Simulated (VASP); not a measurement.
A run of VASP 6.6.1:

The input INCAR:

```
SYSTEM = Ge4MoW
  ALGO = Normal
  EDIFF = 1E-6
  EDIFFG = -0.01
  ENCUT = 600
  GGA = PE
  IBRION = 2
  ISIF = 3
  ISMEAR = 0
  LASPH = .TRUE.
  LCHARG = .FALSE.
  LREAL = .FALSE.
  LWAVE = .FALSE.
  NELM = 60
  NSW = 100
  PREC = Accurate
  SIGMA = 0.1
```

Contents of KPOINTS:

```
k-points
0
G
  12 12 6
  0 0 0
```

File POSCAR:

```
Ge4MoW
1.0
    3.3361431876      0.0000000000      0.0000000000
    0.0000000000      3.3361431876      0.0000000000
    0.0000000000      0.0000000000      8.3152725374
Ge Mo W
4 1 1
Direct
    0.0000000000      0.0000000000      0.3387486799
    0.5000000000      0.5000000000      0.8370319621
    0.0000000000      0.0000000000      0.6612513201
    0.5000000000      0.5000000000      0.1629680379
    0.5000000000      0.5000000000      0.5000000000
    0.0000000000      0.0000000000      0.0000000000
```

Potentials or basis: VASP PAW PBE potentials, release 64 (Ge_d, Mo_sv, W_sv).

Command:

```sh
$ cat potpaw_PBE.64/Ge_d/POTCAR potpaw_PBE.64/Mo_sv/POTCAR potpaw_PBE.64/W_sv/POTCAR > POTCAR
$ mpirun -np 1 vasp_std > vasp.out
```

Hardware: 1 thread of AMD EPYC 7R43 64-Core Processor (Zen 3), on a shared host.

Question: Estimate the wall time of this run.

Answer: Wall time 32 min on 1 thread of AMD EPYC 7R43 64-Core Processor (Zen 3), on a shared host, peak memory 0.6 GiB. Counts: scf iterations 41, k points 112, ion steps 5.
